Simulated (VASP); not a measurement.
# MgSe (lda) (F-43m) in VASP: a series of runs, part 2 of 2

VASP 6.6.1. The steps go on from the part before.

### Step 5. Single point, LDA

This run uses another cell than the first one, of 25.30 Å³/atom, 0.981 times its volume.

INCAR reads:

```
SYSTEM = MgSe
PREC = Accurate ; ENCUT = 600
EDIFF = 1E-6 ; ISMEAR = 0
SIGMA = 0.01 ; LREAL = .False.
LASPH = .True. ; NELM = 120
ALGO = Normal ; ISIF = 2
LWAVE = .False. ; LCHARG = .True.
GGA = CA ; LELF = .True.
LVHAR = .True. ; NBANDS = 11
GGA_COMPAT = .False.
```

KPOINTS reads:

```
Automatic mesh
0
Gamma
  8 8 8
  0 0 0
```

POSCAR reads:

```
MgSe
1.0
    0.0000000000      2.9357681758      2.9357681758
    2.9357681758      0.0000000000      2.9357681758
    2.9357681758      2.9357681758      0.0000000000
Mg Se
1 1
Direct
    0.0000000000      0.0000000000      0.0000000000
    0.2500000000      0.2500000000      0.2500000000
```

Potentials or basis: VASP PAW LDA potentials, release 64 (Mg, Se).

The run is started by

```
$ cat potpaw_LDA.64/Mg/POTCAR potpaw_LDA.64/Se/POTCAR > POTCAR
$ mpirun -np 1 vasp_std > vasp.out
```

OUTCAR:

```text
SYSTEM = MgSe
   PREC = Accurate
   ENCUT = 600
   EDIFF = 1E-6
   ISMEAR = 0
   LREAL = .False.
   LASPH = .True.
   NELM = 120
   ISIF = 2
   GGA = CA

 ion  position               nearest neighbor table
   1  0.000  0.000  0.000-   2 2.54   2 2.54   2 2.54   2 2.54
   2  0.250  0.250  0.250-   1 2.54   1 2.54   1 2.54   1 2.54

  LATTYP: Found a face centered cubic cell.
 ALAT       =     5.8715363516

  Lattice vectors:

 A1 = (   0.0000000000,   2.9357681758,   2.9357681758)
 A2 = (   2.9357681758,   0.0000000000,   2.9357681758)
 A3 = (   2.9357681758,   2.9357681758,   0.0000000000)

Analysis of symmetry for initial positions (statically):
=====================================================================
 Subroutine PRICEL returns:
 Original cell was already a primitive cell.

 Routine SETGRP: Setting up the symmetry group for a
 face centered cubic supercell.

 Subroutine GETGRP returns: Found 24 space group operations
 (whereof 24 operations were pure point group operations)
 out of a pool of 48 trial point group operations.

The static configuration has the point symmetry T_d .

Analysis of symmetry for dynamics (positions and initial velocities):
[... 172 lines left out ...]
      4       0.8042      2.00000
      5       3.3700      0.00000
      6       7.8845      0.00000
      7       7.8845      0.00000
      8       7.8845      0.00000
      9      11.1381      0.00000
     10      11.1381      0.00000
     11      12.4375      0.00000
[... 309 lines left out ...]
 k-point    24 :      -0.3750    0.2500    0.1250
  band No.  band energies     occupation
      1     -10.2508      2.00000
      2      -2.2474      2.00000
      3      -0.6803      2.00000
      4       0.0502      2.00000
      5       6.1627      0.00000
      6       6.5440      0.00000
      7       8.9183      0.00000
      8       9.1408      0.00000
      9      11.0836      0.00000
     10      12.7309      0.00000
     11      14.3310      0.00000

 [... further k-points ...]

------------------------ aborting loop because EDIFF is reached ----------------------------------------

  FORCE on cell =-STRESS in cart. coord.  units (eV):
  Direction    XX          YY          ZZ          XY          YZ          ZX
  --------------------------------------------------------------------------------------
  -------------------------------------------------------------------------------------
  Total       -0.0510227     -0.0510227     -0.0510227      0.0000000      0.0000000     -0.0000000
  in kB       -1.6153936     -1.6153936     -1.6153936      0.0000000      0.0000000     -0.0000000
  external PRESSURE =      -1.6153936 kB  Pullay stress =       0.0000000 kB

 VOLUME and BASIS-vectors are now :
 -----------------------------------------------------------------------------
  energy-cutoff  :      600.00
  volume of cell :       50.61
      direct lattice vectors                 reciprocal lattice vectors
     0.000000000  2.935768176  2.935768176    -0.170313175  0.170313175  0.170313175
     2.935768176  0.000000000  2.935768176     0.170313175 -0.170313175  0.170313175
     2.935768176  2.935768176  0.000000000     0.170313175  0.170313175 -0.170313175

 POSITION                                       TOTAL-FORCE (eV/Angst)
 -----------------------------------------------------------------------------------
      0.00000      0.00000      0.00000        -0.000000      0.000000      0.000000
      1.46788      1.46788      1.46788         0.000000     -0.000000     -0.000000
 -----------------------------------------------------------------------------------
    total drift:                                0.000000      0.000000      0.000000

  FREE ENERGIE OF THE ION-ELECTRON SYSTEM (eV)
  ---------------------------------------------------
  free  energy   TOTEN  =        -8.4705985459 eV

  energy  without entropy=       -8.4705985459  energy(sigma->0) =       -8.47059855
```

OSZICAR:

```text
N       E                     dE             d eps       ncg     rms          rms(c)
DAV:   1     0.287111361451E+02    0.28711E+02   -0.34605E+03   638   0.631E+02
DAV:   2    -0.668977982395E+01   -0.35401E+02   -0.33794E+02   754   0.101E+02
DAV:   3    -0.885916685968E+01   -0.21694E+01   -0.21659E+01   777   0.279E+01
DAV:   4    -0.887518883665E+01   -0.16022E-01   -0.16021E-01   756   0.282E+00
DAV:   5    -0.887528734836E+01   -0.98512E-04   -0.98511E-04   790   0.217E-01    0.308E+00
DAV:   6    -0.852418982943E+01    0.35110E+00   -0.71871E-01   695   0.295E+00    0.183E+00
DAV:   7    -0.847332213163E+01    0.50868E-01   -0.23545E-01   737   0.176E+00    0.101E+00
DAV:   8    -0.847094495944E+01    0.23772E-02   -0.10003E-02   692   0.478E-01    0.354E-01
DAV:   9    -0.847060229422E+01    0.34267E-03   -0.73435E-04   743   0.114E-01    0.167E-01
DAV:  10    -0.847059758194E+01    0.47123E-05   -0.17202E-04   716   0.548E-02    0.114E-02
DAV:  11    -0.847059854586E+01   -0.96392E-06   -0.23736E-06   767   0.845E-03
   1 F= -.84705985E+01 E0= -.84705985E+01  d E =-.152039E-14
```

stdout:

```text
POSCAR found type information on POSCAR MgSe
 POSCAR found :  2 types and       2 ions
 scaLAPACK will be used
 LDA part: xc-table for (Slater(with rela. corr.)+CA(PZ))
 , standard interpolation
 POSCAR, INCAR and KPOINTS ok, starting setup
 FFT: planning ... GRIDC
 FFT: planning ... GRID_SOFT
 FFT: planning ... GRID
 WAVECAR not read
 entering main loop
```

It took 26 s on 1 thread of Intel Xeon 8259CL, shared host; peak memory 0.18 GiB.

Results:

```
Free energy            : -8.4706 eV
Pressure               : -0.2 GPa
Band gap on the k mesh : 2.57 eV, direct
```

### Step 6. The runs side by side

| cell | k mesh | smearing | gap on the mesh (eV) | pressure (GPa) |
| --- | --- | --- | --- | --- |
| a = 4.179 Å, angles 60.0°, 2 atoms | 6 × 6 × 6 | gaussian 0.1 eV | 2.48 | -1.1 |
| a = 4.152 Å, angles 60.0°, 2 atoms | 8 × 8 × 8 | gaussian 0.02 eV | 2.57 | -0.2 |
| a = 4.152 Å, angles 60.0°, 2 atoms | 8 × 8 × 8 | gaussian 0.01 eV | 2.57 | -0.2 |

Alike in all rows: task single point; level LDA; potentials or basis VASP PAW LDA potentials, release 64 (Mg, Se); no spin polarisation; cutoff (eV) 600.

Total energies depend on the potentials used, so only differences within one code and one set of settings carry meaning.
